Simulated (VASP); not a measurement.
# K4BeCl3 (Im-3m) in VASP: further runs

The runs below take K4BeCl3 through single point, relaxation of cell and atoms, with PBE.

All numbers are computed with VASP 6.6.1; they aren't measurements. Logs are shortened: lines on timing, memory, paths and dates and some standing lists are left out, and cuts for length are marked.

## (1) The cell of the first run

The structure is cubic, space group Im-3m (No. 229). Conventional cell: a = 7.826 Å, b = 7.826 Å, c = 7.826 Å, α = 90.00°, β = 90.00°, γ = 90.00°. Within 4.5 Å of K (site symmetry -3m) lie 2 Be at 3.39 Å and 6 Cl at 3.39 Å and 6 K at 3.91 Å. Within 4.5 Å of Be (site symmetry m-3m) lie 8 K at 3.39 Å and 6 Cl at 3.91 Å. Within 4.5 Å of Cl (site symmetry 4/mmm) lie 8 K at 3.39 Å and 2 Be at 3.91 Å and 4 Cl at 3.91 Å.

The cell was generated, and may not be a known phase.

## (2) Single point, PBE

File INCAR:

```
PREC     = Accurate       # precision mode
ENCUT    = 520            # plane-wave cutoff, eV
EDIFF    = 1E-6           # SCF threshold, eV
ISMEAR   = 0              # smearing method
SIGMA    = 0.1            # smearing width, eV
LREAL    = F              # projectors in reciprocal space
LASPH    = T              # aspherical terms in the spheres
NELM     = 80             # most SCF steps
ALGO     = Normal         # electronic algorithm
ISIF     = 2              # what is computed and relaxed
LWAVE    = F              # write WAVECAR
LCHARG   = T              # write CHGCAR
GGA      = PE             # functional
LELF     = T              # ELF
LVHAR    = T            
NBANDS   = 40             # bands
```

File KPOINTS:

```
regular mesh
0
Gamma
  8 8 8
```

File POSCAR:

```
K4BeCl3
1.0
   -3.9131507041      3.9131507041      3.9131507041
    3.9131507041     -3.9131507041      3.9131507041
    3.9131507041      3.9131507041     -3.9131507041
K Be Cl
4 1 3
Direct
    0.5000000000      0.5000000000      0.5000000000
    0.0000000000      0.0000000000      0.5000000000
    0.0000000000      0.5000000000      0.0000000000
    0.5000000000      0.0000000000      0.0000000000
    0.0000000000      0.0000000000      0.0000000000
    0.0000000000      0.5000000000      0.5000000000
    0.5000000000      0.0000000000      0.5000000000
    0.5000000000      0.5000000000      0.0000000000
```

Potentials or basis: VASP PAW PBE potentials, release 64 (K_sv, Be, Cl).

Started as:

```console
> cat potpaw_PBE.64/K_sv/POTCAR potpaw_PBE.64/Be/POTCAR potpaw_PBE.64/Cl/POTCAR > POTCAR
> mpirun -np 1 vasp_std > vasp.out
```

OUTCAR:

```text
PREC = Accurate
   ENCUT = 520
   EDIFF = 1E-6
   ISMEAR = 0
   LREAL = F
   LASPH = T
   NELM = 80
   ISIF = 2
   GGA = PE

 ion  position               nearest neighbor table
   1  0.500  0.500  0.500-
   2  0.000  0.000  0.500-
   3  0.000  0.500  0.000-
   4  0.500  0.000  0.000-
   5  0.000  0.000  0.000-
   6  0.000  0.500  0.500-
   7  0.500  0.000  0.500-
   8  0.500  0.500  0.000-

  LATTYP: Found a body centered cubic cell.
 ALAT       =     7.8263014082

  Lattice vectors:

 A1 = (  -3.9131507041,   3.9131507041,   3.9131507041)
 A2 = (   3.9131507041,  -3.9131507041,   3.9131507041)
 A3 = (   3.9131507041,   3.9131507041,  -3.9131507041)

Analysis of symmetry for initial positions (statically):
=====================================================================
 Subroutine PRICEL returns:
 Original cell was already a primitive cell.

 Routine SETGRP: Setting up the symmetry group for a
 body centered cubic supercell.

 Subroutine GETGRP returns: Found 48 space group operations
 (whereof 48 operations were pure point group operations)
 out of a pool of 48 trial point group operations.

The static configuration has the point symmetry O_h .

Analysis of symmetry for dynamics (positions and initial velocities):
=====================================================================
 Subroutine PRICEL returns:
 Original cell was already a primitive cell.

 Routine SETGRP: Setting up the symmetry group for a
 body centered cubic supercell.

 Subroutine GETGRP returns: Found 48 space group operations
 (whereof 48 operations were pure point group operations)
 out of a pool of 48 trial point group operations.

The dynamic configuration has the point symmetry O_h .

 Subroutine INISYM returns: Found 48 space group operations
 (whereof 48 operations are pure point group operations),
 and found     1 'primitive' translations

----------------------------------------------------------------------------------------

                                     Primitive cell

  volume of cell :     239.6844

  direct lattice vectors                    reciprocal lattice vectors
    -3.913150704  3.913150704  3.913150704     0.000000000  0.127774276  0.127774276
     3.913150704 -3.913150704  3.913150704     0.127774276  0.000000000  0.127774276
     3.913150704  3.913150704 -3.913150704     0.127774276  0.127774276  0.000000000

  length of vectors
     6.777775837  6.777775837  6.777775837     0.180700115  0.180700115  0.180700115

  position of ions in fractional coordinates (direct lattice)
     0.500000000  0.500000000  0.500000000
     0.000000000  0.000000000  0.500000000
     0.000000000  0.500000000  0.000000000
     0.500000000  0.000000000  0.000000000
     0.000000000  0.000000000  0.000000000
     0.000000000  0.500000000  0.500000000
     0.500000000  0.000000000  0.500000000
     0.500000000  0.500000000  0.000000000

  ion indices of the primitive-cell ions
   primitive index   ion index
                 1           1
                 2           2
                 3           3
                 4           4
                 5           5
                 6           6
                 7           7
                 8           8

----------------------------------------------------------------------------------------

 KPOINTS: regular mesh

Automatic generation of k-mesh.
 Grid dimensions read from file:
 generate k-points for:    8    8    8

 Generating k-lattice:

  Cartesian coordinates                     Fractional coordinates (reciprocal lattice)
     0.000000000  0.015971785  0.015971785     0.125000000  0.000000000  0.000000000
     0.015971785  0.000000000  0.015971785     0.000000000  0.125000000  0.000000000
     0.015971785  0.015971785  0.000000000     0.000000000  0.000000000  0.125000000

  Length of vectors
     0.022587514  0.022587514  0.022587514

  Shift w.r.t. Gamma in fractional coordinates (k-lattice)
     0.000000000  0.000000000  0.000000000

 Subroutine IBZKPT returns following result:
 ===========================================

 Found     29 irreducible k-points:

 Following reciprocal coordinates:
            Coordinates               Weight
  0.000000  0.000000  0.000000      1.000000
  0.125000  0.000000  0.000000     12.000000
  0.250000  0.000000  0.000000     12.000000
  0.375000  0.000000  0.000000     12.000000
  0.500000  0.000000  0.000000      6.000000
  0.125000  0.125000  0.000000     24.000000
[... 16 lines left out ...]
 -0.250000  0.250000  0.250000      6.000000
 -0.375000  0.375000  0.250000     24.000000
 [... further k-points ...]
   k-points           NKPTS =     29   k-points in BZ     NKDIM =     29   number of bands    NBANDS=     40
   number of dos      NEDOS =    301   number of ions     NIONS =      8
   total plane-waves  NPLWV = 125000
   dimension x,y,z NGX =    50 NGY =   50 NGZ =   50
   dimension x,y,z NGXF=   100 NGYF=  100 NGZF=  100
   ions per type =               4   1   3
   NGX,Y,Z   is equivalent  to a cutoff of  12.26, 12.26, 12.26 a.u.
   NGXF,Y,Z  is equivalent  to a cutoff of  24.53, 24.53, 24.53 a.u.
 SYSTEM =  unknown system
   PREC   = accura    normal or accurate (medium, high low for compatibility)
   ISTART =      0    job   : 0-new  1-cont  2-samecut
   ICHARG =      2    charge: 1-file 2-atom 10-const
   ISPIN  =      1    spin polarized calculation?
   LNONCOLLINEAR =      F non collinear calculations
   LSORBIT =      F    spin-orbit coupling
   LASPH  =      T    aspherical Exc in radial PAW
   ENCUT  =  520.0 eV  38.22 Ry    6.18 a.u.  12.60 12.60 12.60*2*pi/ulx,y,z
   NELM   =     80;   NELMIN=  2; NELMDL= -5     # of ELM steps
   EDIFF  = 0.1E-05   stopping-criterion for ELM
   LREAL  =      F    real-space projection
   EDIFFG = 0.1E-04   stopping-criterion for IOM
   NSW    =      0    number of steps for IOM
   IBRION =     -1    ionic relax: 0-MD 1-quasi-New 2-CG
   NFREE  =      0    steps in history (QN), initial steepest desc. (CG)
   ISIF   =      2    stress and relaxation
   ISYM   =      2    0-nonsym 1-usesym 2-fastsym
   POTIM  = 0.5000    time-step for ionic-motion
   TEBEG  =    0.0;   TEEND  =   0.0 temperature during run
   PSTRESS=    0.0 pullay stress
   NELECT =      59.0000    total number of electrons
   NUPDOWN=      -1.0000    fix difference up-down
   EMIN   =  10.00;   EMAX   =-10.00  energy-range for DOS
   EFERMI =   0.00;   METHOD = LEGACY
   ISMEAR =     0;   SIGMA  =   0.10  broadening in eV -4-tet -1-fermi 0-gaus
   EFERMI_NEDOS =   21; number of points for ismear=-14 and -15
   IALGO  =     38    algorithm
   IMIX   =      4    mixing-type and parameters
     AMIX     =   0.40;   BMIX     =  1.00
     AMIX_MAG =   1.60;   BMIX_MAG =  1.00
  volume/ion in A,a.u.               =      29.96       202.18
  Fermi-wavevector in a.u.,A,eV,Ry     =   1.025996  1.938851 14.322410  1.052667
  Thomas-Fermi vector in A             =   2.159865
   LORBIT       =      0    0 simple, 1 ext, 2 COOP (PROOUT), +10 PAW based schemes
   GGA     = PE    functional components
   LHFCALC =     F    Hartree Fock is set to
   AEXX    =    0.0000 exact exchange contribution
   IVDW    =     0    specifies the selected vdW correction
   LEPSILON=     F    determine dielectric tensor
   LRPA    =     F    only Hartree local field effects (RPA)
 non-spin polarized calculation
 Gauss-broadening in eV      SIGMA  =   0.10
  energy-cutoff  :      520.00
  volume of cell :      239.68
 maximum number of plane-waves:      6506
   NGX = 25   NGY = 25   NGZ = 25

 number of electron      58.9999997 magnetization

 Free energy of the ion-electron system (eV)
  ---------------------------------------------------
  ext. energy  EPLUGINS =         0.00000000
  ---------------------------------------------------
  free energy    TOTEN  =       -21.29830073 eV

  energy without entropy =      -21.27508140  energy(sigma->0) =      -21.28669107

 E-fermi :   2.2782     XC(G=0):  -7.7666

 val. band max:        2.2281057283   @ k =   0.2500   0.1250   0.1250
 cond. band min:       2.2818969474   @ k =   0.5000   0.5000   0.2500
 fundamental gap:      0.0537912191
 Fermi energy:         2.2782224337

 k-point     1 :       0.0000    0.0000    0.0000
  band No.  band energies     occupation
      1     -29.4175      2.00000
      2     -29.3884      2.00000
      3     -29.3884      2.00000
      4     -29.3884      2.00000
      5     -13.7895      2.00000
      6     -13.6199      2.00000
[... 32 lines left out ...]
     39       5.8480      0.00000
     40       5.8480      0.00000

 k-point     2 :       0.1250    0.0000    0.0000
  band No.  band energies     occupation
      1     -29.4163      2.00000
      2     -29.3895      2.00000
      3     -29.3884      2.00000
      4     -29.3884      2.00000
      5     -13.8023      2.00000
      6     -13.6510      2.00000
[... 32 lines left out ...]
     39       5.9315      0.00000
     40       6.0191      0.00000

 k-point     3 :       0.2500    0.0000    0.0000
  band No.  band energies     occupation
      1     -29.4131      2.00000
      2     -29.3926      2.00000
      3     -29.3885      2.00000
      4     -29.3885      2.00000
      5     -13.8309      2.00000
      6     -13.7160      2.00000
[... 32 lines left out ...]
     39       6.1154      0.00000
     40       6.4576      0.00000

 k-point     4 :       0.3750    0.0000    0.0000
  band No.  band energies     occupation
      1     -29.4083      2.00000
      2     -29.3972      2.00000
      3     -29.3886      2.00000
      4     -29.3886      2.00000
      5     -13.8565      2.00000
      6     -13.7720      2.00000
[... 32 lines left out ...]
     39       6.3567      0.00000
     40       6.9088      0.00000
[... 772 lines left out ...]
     39       6.8290      0.00000
     40       6.8885      0.00000

 k-point    23 :      -0.2500    0.2500    0.2500
  band No.  band energies     occupation
      1     -29.4100      2.00000
      2     -29.3955      2.00000
      3     -29.3955      2.00000
      4     -29.3817      2.00000
      5     -13.8877      2.00000
      6     -13.8328      2.00000
[... 32 lines left out ...]
     39       6.3841      0.00000
     40       7.0876      0.00000

 k-point    24 :      -0.3750    0.3750    0.2500
  band No.  band energies     occupation
      1     -29.4066      2.00000
      2     -29.3987      2.00000
      3     -29.3976      2.00000
      4     -29.3796      2.00000
      5     -13.9196      2.00000
      6     -13.8899      2.00000
[... 32 lines left out ...]
     39       6.7591      0.00000
     40       7.2215      0.00000

 [... further k-points ...]

------------------------ aborting loop because EDIFF is reached ----------------------------------------

  FORCE on cell =-STRESS in cart. coord.  units (eV):
  Direction    XX          YY          ZZ          XY          YZ          ZX
  --------------------------------------------------------------------------------------
  -------------------------------------------------------------------------------------
  Total        0.0074846      0.0074846      0.0074846      0.0000000     -0.0000000      0.0000000
  in kB        0.0500308      0.0500308      0.0500308      0.0000000     -0.0000000      0.0000000
  external PRESSURE =       0.0500308 kB  Pullay stress =       0.0000000 kB

 VOLUME and BASIS-vectors are now :
 -----------------------------------------------------------------------------
  energy-cutoff  :      520.00
  volume of cell :      239.68
      direct lattice vectors                 reciprocal lattice vectors
    -3.913150704  3.913150704  3.913150704     0.000000000  0.127774276  0.127774276
     3.913150704 -3.913150704  3.913150704     0.127774276  0.000000000  0.127774276
     3.913150704  3.913150704 -3.913150704     0.127774276  0.127774276  0.000000000

 POSITION                                       TOTAL-FORCE (eV/Angst)
 -----------------------------------------------------------------------------------
      1.95658      1.95658      1.95658         0.000000      0.000000      0.000000
      1.95658      1.95658     -1.95658        -0.000000     -0.000000     -0.000000
      1.95658     -1.95658      1.95658        -0.000000      0.000000     -0.000000
     -1.95658      1.95658      1.95658         0.000000      0.000000     -0.000000
      0.00000      0.00000      0.00000         0.000000      0.000000     -0.000000
      3.91315      0.00000      0.00000        -0.000000     -0.000000     -0.000000
      0.00000      3.91315      0.00000         0.000000     -0.000000      0.000000
      0.00000      0.00000      3.91315        -0.000000     -0.000000      0.000000
 -----------------------------------------------------------------------------------
    total drift:                                0.000000     -0.000000      0.000000

  FREE ENERGIE OF THE ION-ELECTRON SYSTEM (eV)
  ---------------------------------------------------
  free  energy   TOTEN  =       -21.2983007314 eV

  energy  without entropy=      -21.2750814044  energy(sigma->0) =      -21.28669107
```

Wall time 3.7 min (1 thread of Intel Xeon Platinum 8559C (Emerald Rapids), shared host); peak memory 0.48 GiB.

What came out:

* Free energy: -21.2983 eV
* Pressure: 0.0 GPa
* Band gap on the k mesh: zero (an odd number of electrons rules out a gap without spin polarisation)

## (3) Relaxation of cell and atoms, PBE

This run uses another cell than the first one, of 29.50 Å³/atom.

File INCAR:

```
SYSTEM = K4BeCl3
PREC = Accurate ; ENCUT = 600
EDIFF = 1E-7 ; ISMEAR = 0
SIGMA = 0.1 ; LREAL = .FALSE.
LASPH = .TRUE. ; NELM = 60
ALGO = Normal ; ISIF = 3
LWAVE = .FALSE. ; LCHARG = .FALSE.
GGA = PE ; IBRION = 2
NSW = 100 ; EDIFFG = -0.01
```

File KPOINTS:

```
regular mesh
0
G
  8 8 8
  0 0 0
```

Edit POSCAR of step 2 so:

```diff
@@ -2,5 +2,5 @@
 1.0
-   -3.9131507041      3.9131507041      3.9131507041
-    3.9131507041     -3.9131507041      3.9131507041
-    3.9131507041      3.9131507041     -3.9131507041
+   -3.8929618272      3.8929618272      3.8929618272
+    3.8929618272     -3.8929618272      3.8929618272
+    3.8929618272      3.8929618272     -3.8929618272
 K Be Cl
```

Potentials or basis: VASP PAW PBE potentials, release 64 (K_sv, Be, Cl).

Started as:

```console
> cat potpaw_PBE.64/K_sv/POTCAR potpaw_PBE.64/Be/POTCAR potpaw_PBE.64/Cl/POTCAR > POTCAR
> mpirun -np 1 vasp_std > vasp.out
```

OUTCAR:

```text
SYSTEM = K4BeCl3
   PREC = Accurate
   ENCUT = 600
   EDIFF = 1E-7
   ISMEAR = 0
   LREAL = .FALSE.
   LASPH = .TRUE.
   NELM = 60
   ISIF = 3
   GGA = PE
   IBRION = 2
   NSW = 100
   EDIFFG = -0.01

 ion  position               nearest neighbor table
   1  0.500  0.500  0.500-
   2  0.000  0.000  0.500-
   3  0.000  0.500  0.000-
   4  0.500  0.000  0.000-
   5  0.000  0.000  0.000-
   6  0.000  0.500  0.500-
   7  0.500  0.000  0.500-
   8  0.500  0.500  0.000-

  LATTYP: Found a body centered cubic cell.
 ALAT       =     7.7859236544

  Lattice vectors:

[... 276 lines left out ...]
 number of electron      58.9999995 magnetization

 Free energy of the ion-electron system (eV)
  ---------------------------------------------------
  ext. energy  EPLUGINS =         0.00000000
  ---------------------------------------------------
  free energy    TOTEN  =       -21.29992213 eV

  energy without entropy =      -21.27662303  energy(sigma->0) =      -21.28827258

 E-fermi :   2.2649     XC(G=0):  -7.7566

 val. band max:        2.2147542829   @ k =   0.2500   0.1250   0.1250
 cond. band min:       2.2687137747   @ k =   0.5000   0.5000   0.2500
 fundamental gap:      0.0539594918
 Fermi energy:         2.2649013654

 k-point     1 :       0.0000    0.0000    0.0000
  band No.  band energies     occupation
      1     -29.4322      2.00000
      2     -29.4034      2.00000
      3     -29.4034      2.00000
      4     -29.4034      2.00000
      5     -13.7953      2.00000
      6     -13.6268      2.00000
[... 901 lines left out ...]
     34       5.9131      0.00000
     35       6.1019      0.00000

 [... further k-points ...]

------------------------ aborting loop because EDIFF is reached ----------------------------------------

  FORCE on cell =-STRESS in cart. coord.  units (eV):
  Direction    XX          YY          ZZ          XY          YZ          ZX
  --------------------------------------------------------------------------------------
  -------------------------------------------------------------------------------------
  Total        0.0057863      0.0057863      0.0057863     -0.0000000     -0.0000000     -0.0000000
  in kB        0.0385813      0.0385813      0.0385813     -0.0000000     -0.0000000     -0.0000000
  external PRESSURE =       0.0385813 kB  Pullay stress =       0.0000000 kB
[... 23 lines left out ...]
  FREE ENERGIE OF THE ION-ELECTRON SYSTEM (eV)
  ---------------------------------------------------
  free  energy   TOTEN  =       -21.2999221327 eV

  energy  without entropy=      -21.2766230263  energy(sigma->0) =      -21.28827258

 reached required accuracy - stopping structural energy minimisation
```

It took 11 min on 1 thread of Intel Xeon Platinum 8559C (Emerald Rapids), shared host; peak memory 0.57 GiB.

What came out:

```
Free energy                           : -21.2999 eV
Relaxed volume                        : 30.04 Å³/atom
Relaxed cell                          : a = 6.783 Å, b = 6.783 Å, c = 6.783 Å, α = 109.47°, β = 109.47°, γ = 109.47°
Space group after relaxing (to 0.1 Å) : Im-3m (No. 229)
Energy gained by relaxing             : 0.5 meV/atom
Ionic steps                           : 3
Pressure after relaxing               : 0.0 GPa
Band gap on the k mesh                : zero (an odd number of electrons rules out a gap without spin polarisation)
```

Step by step:
| step | energy change (eV) | largest force (eV/Å) | pressure (GPa) | volume (Å³) |
| --- | --- | --- | --- | --- |
| 1 | 0.0000 | 0.0000 | 0.28 | 235.99 |
| 2 | -0.0024 | 0.0000 | 0.16 | 237.74 |
| 3 | -0.0037 | 0.0000 | 0.00 | 240.29 |

Final structure:
```
K Be Cl
1.0
    -3.91645    3.91645    3.91645
     3.91645   -3.91645    3.91645
     3.91645    3.91645   -3.91645
K Be Cl
4 1 3
Direct
  0.50000 0.50000 0.50000
  0.00000 0.00000 0.50000
  0.00000 0.50000 0.00000
  0.50000 0.00000 0.00000
  0.00000 0.00000 0.00000
  0.00000 0.50000 0.50000
  0.50000 0.00000 0.50000
  0.50000 0.50000 0.00000
```

Levels at points of the mesh, in eV from the Fermi level:
| k point | band 25 | band 26 | band 27 | band 28 | band 29 | band 30 | band 31 | band 32 | band 33 | band 34 |
| --- | --- | --- | --- | --- | --- | --- | --- | --- | --- | --- |
| (0.00, 0.00, 0.00) | -4.38 | -3.73 | -3.73 | -3.73 | -3.53 | 1.10 | 1.10 | 1.10 | 1.84 | 2.44 |
| (0.50, 0.00, 0.00) | -4.34 | -4.33 | -4.29 | -3.78 | -2.69 | -0.28 | 0.48 | 0.59 | 3.36 | 3.45 |
| (0.50, 0.50, 0.50) | -4.54 | -3.82 | -3.82 | -3.82 | -2.89 | 0.28 | 0.28 | 0.28 | 3.77 | 3.77 |

The gap in the log of VASP goes by the Fermi energy; the results here count the filled bands.